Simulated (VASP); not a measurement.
# Nd2CdC2 (I4/mmm) in VASP: further runs, part 2 of 2

VASP 6.6.1. The steps go on from the part before.

## 3. Single point, PBE

INCAR

```
SYSTEM = Nd2CdC2
PREC     = Accurate       ! precision mode
ENCUT    = 600            ! plane-wave cutoff, eV
EDIFF    = 1E-6           ! SCF threshold, eV
ISMEAR   = 0              ! smearing method
SIGMA    = 0.1            ! smearing width, eV
LREAL    = .False.        ! projectors in reciprocal space
LASPH    = .True.         ! aspherical terms in the spheres
NELM     = 200            ! most SCF steps
ALGO     = Normal         ! electronic algorithm
ISIF     = 2              ! what is computed and relaxed
LWAVE    = .False.        ! write WAVECAR
LCHARG   = .False.        ! write CHGCAR
GGA      = PE             ! functional
NBANDS   = 29             ! bands
GGA_COMPAT= .False.      
LMAXMIX  = 6              ! l up to which the mixer works
```

KPOINTS

```
Automatic mesh
0
Gamma
  6 6 6
  0 0 0
```

POSCAR

```
Nd2CdC2
1.0
   -1.9051766169      1.9051766169      6.8061510609
    1.9051766169     -1.9051766169      6.8061510609
    1.9051766169      1.9051766169     -6.8061510609
Nd Cd C
2 1 2
Direct
    0.1589256435      0.1589256435      0.0000000000
    0.8410743565      0.8410743565      0.0000000000
    0.5000000000      0.5000000000      0.0000000000
    0.6602555109      0.6602555109      0.0000000000
    0.3397444891      0.3397444891      0.0000000000
```

Potentials or basis: VASP PAW PBE potentials, release 64 (Nd_3, Cd, C), 4f in core.

On the command line:

```sh
> cat potpaw_PBE.64/Nd_3/POTCAR potpaw_PBE.64/Cd/POTCAR potpaw_PBE.64/C/POTCAR > POTCAR
> mpirun -np 1 vasp_std > vasp.out
```

OUTCAR:

```text
SYSTEM = Nd2CdC2
   PREC = Accurate
   ENCUT = 600
   EDIFF = 1E-6
   ISMEAR = 0
   LREAL = .False.
   LASPH = .True.
   NELM = 200
   ISIF = 2
   GGA = PE

 ion  position               nearest neighbor table
   1  0.159  0.159  0.000-   5 2.46   4 2.69   4 2.69   4 2.69   4 2.69   3 3.46   3 3.46   3 3.46
                             3 3.46   2 3.66   2 3.66   2 3.66   2 3.66
   2  0.841  0.841  0.000-   4 2.46   5 2.69   5 2.69   5 2.69   5 2.69   3 3.46   3 3.46   3 3.46
                             3 3.46   1 3.66   1 3.66   1 3.66   1 3.66
   3  0.500  0.500  0.000-   4 2.18   5 2.18   1 3.46   1 3.46   1 3.46   2 3.46   2 3.46   2 3.46
                             1 3.46   2 3.46
   4  0.660  0.660  0.000-   3 2.18   2 2.46   1 2.69   1 2.69   1 2.69   1 2.69
   5  0.340  0.340  0.000-   3 2.18   1 2.46   2 2.69   2 2.69   2 2.69   2 2.69

  LATTYP: Found a body centered tetragonal cell.
 ALAT       =     3.8103532338
 C/A-ratio  =     3.5724514990

  Lattice vectors:

 A1 = (  -1.9051766169,   1.9051766169,   6.8061510609)
 A2 = (   1.9051766169,  -1.9051766169,   6.8061510609)
 A3 = (   1.9051766169,   1.9051766169,  -6.8061510609)

Analysis of symmetry for initial positions (statically):
=====================================================================
 Subroutine PRICEL returns:
 Original cell was already a primitive cell.

 Routine SETGRP: Setting up the symmetry group for a
 body centered tetragonal supercell.

 Subroutine GETGRP returns: Found 16 space group operations
 (whereof 16 operations were pure point group operations)
 out of a pool of 16 trial point group operations.

The static configuration has the point symmetry D_4h.

Analysis of symmetry for dynamics (positions and initial velocities):
=====================================================================
 Subroutine PRICEL returns:
 Original cell was already a primitive cell.

 Routine SETGRP: Setting up the symmetry group for a
 body centered tetragonal supercell.

 Subroutine GETGRP returns: Found 16 space group operations
 (whereof 16 operations were pure point group operations)
 out of a pool of 16 trial point group operations.

The dynamic configuration has the point symmetry D_4h.

 Subroutine INISYM returns: Found 16 space group operations
 (whereof 16 operations are pure point group operations),
 and found     1 'primitive' translations

----------------------------------------------------------------------------------------

                                     Primitive cell

  volume of cell :      98.8171

  direct lattice vectors                    reciprocal lattice vectors
    -1.905176617  1.905176617  6.806151061     0.000000000  0.262442860  0.073462960
     1.905176617 -1.905176617  6.806151061     0.262442860  0.000000000  0.073462960
     1.905176617  1.905176617 -6.806151061     0.262442860  0.262442860  0.000000000

  length of vectors
     7.320047004  7.320047004  7.320047004     0.272530844  0.272530844  0.371150252

  position of ions in fractional coordinates (direct lattice)
     0.158925643  0.158925643  0.000000000
     0.841074357  0.841074357  0.000000000
     0.500000000  0.500000000  0.000000000
     0.660255511  0.660255511  0.000000000
     0.339744489  0.339744489  0.000000000

  ion indices of the primitive-cell ions
   primitive index   ion index
                 1           1
                 2           2
[... 34 lines left out ...]
  0.333333  0.000000 -0.000000      8.000000
  0.500000  0.000000 -0.000000      4.000000
  0.166667  0.166667 -0.000000      8.000000
  0.333333  0.166667 -0.000000     16.000000
[... 16 lines left out ...]
 -0.333333 -0.333333  0.166667      8.000000
 -0.166667 -0.333333  0.166667      8.000000
 [... further k-points ...]
   k-points           NKPTS =     30   k-points in BZ     NKDIM =     30   number of bands    NBANDS=     29
   number of dos      NEDOS =    301   number of ions     NIONS =      5
   total plane-waves  NPLWV = 216000
   dimension x,y,z NGX =    60 NGY =   60 NGZ =   60
   dimension x,y,z NGXF=   120 NGYF=  120 NGZF=  120
   ions per type =               2   1   2
   NGX,Y,Z   is equivalent  to a cutoff of  13.63, 13.63, 13.63 a.u.
   NGXF,Y,Z  is equivalent  to a cutoff of  27.25, 27.25, 27.25 a.u.
 SYSTEM =  Nd2CdC2
   PREC   = accura    normal or accurate (medium, high low for compatibility)
   ISTART =      0    job   : 0-new  1-cont  2-samecut
   ICHARG =      2    charge: 1-file 2-atom 10-const
   ISPIN  =      1    spin polarized calculation?
   LNONCOLLINEAR =      F non collinear calculations
   LSORBIT =      F    spin-orbit coupling
   LASPH  =      T    aspherical Exc in radial PAW
   ENCUT  =  600.0 eV  44.10 Ry    6.64 a.u.  14.62 14.62 14.62*2*pi/ulx,y,z
   NELM   =    200;   NELMIN=  2; NELMDL= -5     # of ELM steps
   EDIFF  = 0.1E-05   stopping-criterion for ELM
   LREAL  =      F    real-space projection
   EDIFFG = 0.1E-04   stopping-criterion for IOM
   NSW    =      0    number of steps for IOM
   IBRION =     -1    ionic relax: 0-MD 1-quasi-New 2-CG
   NFREE  =      0    steps in history (QN), initial steepest desc. (CG)
   ISIF   =      2    stress and relaxation
   ISYM   =      2    0-nonsym 1-usesym 2-fastsym
   POTIM  = 0.5000    time-step for ionic-motion
   TEBEG  =    0.0;   TEEND  =   0.0 temperature during run
   PSTRESS=    0.0 pullay stress
   NELECT =      42.0000    total number of electrons
   NUPDOWN=      -1.0000    fix difference up-down
   EMIN   =  10.00;   EMAX   =-10.00  energy-range for DOS
   EFERMI =   0.00;   METHOD = LEGACY
   ISMEAR =     0;   SIGMA  =   0.10  broadening in eV -4-tet -1-fermi 0-gaus
   EFERMI_NEDOS =   21; number of points for ismear=-14 and -15
   IALGO  =     38    algorithm
   IMIX   =      4    mixing-type and parameters
     AMIX     =   0.40;   BMIX     =  1.00
     AMIX_MAG =   1.60;   BMIX_MAG =  1.00
  volume/ion in A,a.u.               =      19.76       133.37
  Fermi-wavevector in a.u.,A,eV,Ry     =   1.230875  2.326016 20.613547  1.515053
  Thomas-Fermi vector in A             =   2.365706
   LORBIT       =      0    0 simple, 1 ext, 2 COOP (PROOUT), +10 PAW based schemes
   GGA     = PE    functional components
   LHFCALC =     F    Hartree Fock is set to
   AEXX    =    0.0000 exact exchange contribution
   IVDW    =     0    specifies the selected vdW correction
   LEPSILON=     F    determine dielectric tensor
   LRPA    =     F    only Hartree local field effects (RPA)
 non-spin polarized calculation
 Gauss-broadening in eV      SIGMA  =   0.10
  energy-cutoff  :      600.00
  volume of cell :       98.82
 maximum number of plane-waves:      3315
 NGX is ok and might be reduce to    60
   NGX = 29   NGY = 29   NGZ = 29

 number of electron      41.9999999 magnetization

 Free energy of the ion-electron system (eV)
  ---------------------------------------------------
  ext. energy  EPLUGINS =         0.00000000
  ---------------------------------------------------
  free energy    TOTEN  =       -28.16680956 eV

  energy without entropy =      -28.14983602  energy(sigma->0) =      -28.15832279

 E-fermi :   3.3340     XC(G=0): -10.5557

 val. band max:        3.3242447843   @ k =  -0.3333  -0.3333   0.1667
 cond. band min:       3.3440239209   @ k =   0.5000   0.3333  -0.0000
 fundamental gap:      0.0197791366
 Fermi energy:         3.3340062256

 k-point     1 :       0.0000    0.0000    0.0000
  band No.  band energies     occupation
      1     -33.3920      2.00000
      2     -33.2965      2.00000
      3     -15.0742      2.00000
      4     -14.5082      2.00000
      5     -14.4429      2.00000
      6     -14.4429      2.00000
[... 757 lines left out ...]
     28       8.5024      0.00000
     29       8.9871      0.00000

 [... further k-points ...]

------------------------ aborting loop because EDIFF is reached ----------------------------------------

  FORCE on cell =-STRESS in cart. coord.  units (eV):
  Direction    XX          YY          ZZ          XY          YZ          ZX
  --------------------------------------------------------------------------------------
  -------------------------------------------------------------------------------------
  Total        0.2926878      0.2926878      0.6236860      0.0000000     -0.0000000      0.0000000
  in kB        4.7455130      4.7455130     10.1121736      0.0000000     -0.0000000      0.0000000
  external PRESSURE =       6.5343999 kB  Pullay stress =       0.0000000 kB

 VOLUME and BASIS-vectors are now :
 -----------------------------------------------------------------------------
  energy-cutoff  :      600.00
  volume of cell :       98.82
      direct lattice vectors                 reciprocal lattice vectors
    -1.905176617  1.905176617  6.806151061     0.000000000  0.262442860  0.073462960
     1.905176617 -1.905176617  6.806151061     0.262442860  0.000000000  0.073462960
     1.905176617  1.905176617 -6.806151061     0.262442860  0.262442860  0.000000000

 POSITION                                       TOTAL-FORCE (eV/Angst)
 -----------------------------------------------------------------------------------
      0.00000      0.00000      2.16334        -0.000000     -0.000000     -0.012704
      0.00000      0.00000     11.44896        -0.000000     -0.000000      0.012704
      0.00000      0.00000      6.80615        -0.000000     -0.000000      0.000000
      0.00000      0.00000      8.98760         0.000000      0.000000      0.048236
      0.00000      0.00000      4.62470         0.000000      0.000000     -0.048236
 -----------------------------------------------------------------------------------
    total drift:                               -0.000000     -0.000000      0.000000

  FREE ENERGIE OF THE ION-ELECTRON SYSTEM (eV)
  ---------------------------------------------------
  free  energy   TOTEN  =       -28.1668095565 eV

  energy  without entropy=      -28.1498360185  energy(sigma->0) =      -28.15832279
```

Wall time 9.7 min (1 thread of Intel Xeon Platinum 8175M at 2.50GHz (Skylake/Cascade Lake), shared host); peak memory 0.52 GiB.

Results:

```
Free energy            : -28.1668 eV
Pressure               : 0.7 GPa
Largest force          : 0.048 eV/Å
Band gap on the k mesh : zero (bands 21 and 22 overlap by 0.98 eV)
```

Forces in eV/Å, atoms in the order of the input:
```
Nd   0.000  0.000 -0.013
Nd   0.000  0.000  0.013
Cd   0.000  0.000  0.000
C    0.000  0.000  0.048
C    0.000  0.000 -0.048
```

Caveat: spin-orbit coupling is left out, which moves the levels of the heavy elements; the 4f electrons are frozen in the core, so they carry no moment and show no levels. Spin polarisation is off, so any magnetic state and its effect on volume and gap are missing.
